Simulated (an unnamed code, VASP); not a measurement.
## B in VASP and in the unnamed code

INCAR

```
PREC = Accurate
ENCUT = 500
EDIFF = 1E-6
ISMEAR = 0
SIGMA = 0.1
LREAL = F
LASPH = T
NELM = 120
ALGO = Normal
ISIF = 2
LWAVE = F
LCHARG = F
GGA = PE
NBANDS = 8
GGA_COMPAT = F
```

File KPOINTS:

```
regular mesh
0
Gamma
  27 27 12
```

File POSCAR:

```
B
1.0
    1.7851377989      0.0000000000      0.0000000000
   -0.8925688995      1.5459746831      0.0000000000
    0.0000000000      0.0000000000      3.7575003493
B
1
Direct
    0.0000000000      0.0000000000      0.0000000000
```

Input for the unnamed code:

```yaml
crystal:
  lattice:
    - [1.7851377989, 0.0, 0.0]
    - [-0.8925688995, 1.5459746831, 0.0]
    - [0.0, 0.0, 3.7575003493]
  atoms:
    - { symbol: B, position: [0.0, 0.0, 0.0] }
basis:
  ecutwfc: 420
kpoints:
  mp_grid: { grid: [27, 27, 12] }
hamiltonian:
  xc: pbe
scf:
  occupations: { method: gaussian, width: 0.1 }
output:
  forces: true
  stress: true
  eigenvalues: true
```

Alike in both runs: task single point; functional PBE; k mesh 27 × 27 × 12; occupations gaussian, width 0.1 eV; no spin polarisation.

```csv
,VASP,unnamed code
version,VASP 6.6.1,unnamed code
potentials or method,"VASP PAW PBE potentials, release 64 (B)","scalar-relativistic, plane waves, PAW"
plane-wave cutoff (eV),500,420
valence electrons in the cell,3,3
```

|  | VASP | unnamed code | unnamed code less VASP |
| --- | --- | --- | --- |
| gap on the k mesh at the Fermi level (eV) | none | none | - |
| pressure (GPa) | -18.4 | -18.3 | +0.09 |
| traceless stress, the component that is largest in VASP (GPa) | 18.92 | 18.89 | -0.026 |

A gap of «none» marks a metal or a gap that the smearing closes.

Time and hardware:

|  | VASP | unnamed code |
| --- | --- | --- |
| wall time | not given | 6 s |
| run on | 1 core | 1 thread |
| processor | Intel Xeon 8259CL | not recorded |
| launch command | `mpirun -np 1 vasp_std > vasp.out` | `dft run input.yaml --threads 1 --pin off --max-ram 1331MiB --backend cpu --events-out ev --progress --plain --runs-dir out` |

Each time is that of a single run on a shared host, so it is rough. A time includes anything else that the run computed. The unnamed code was a development build.
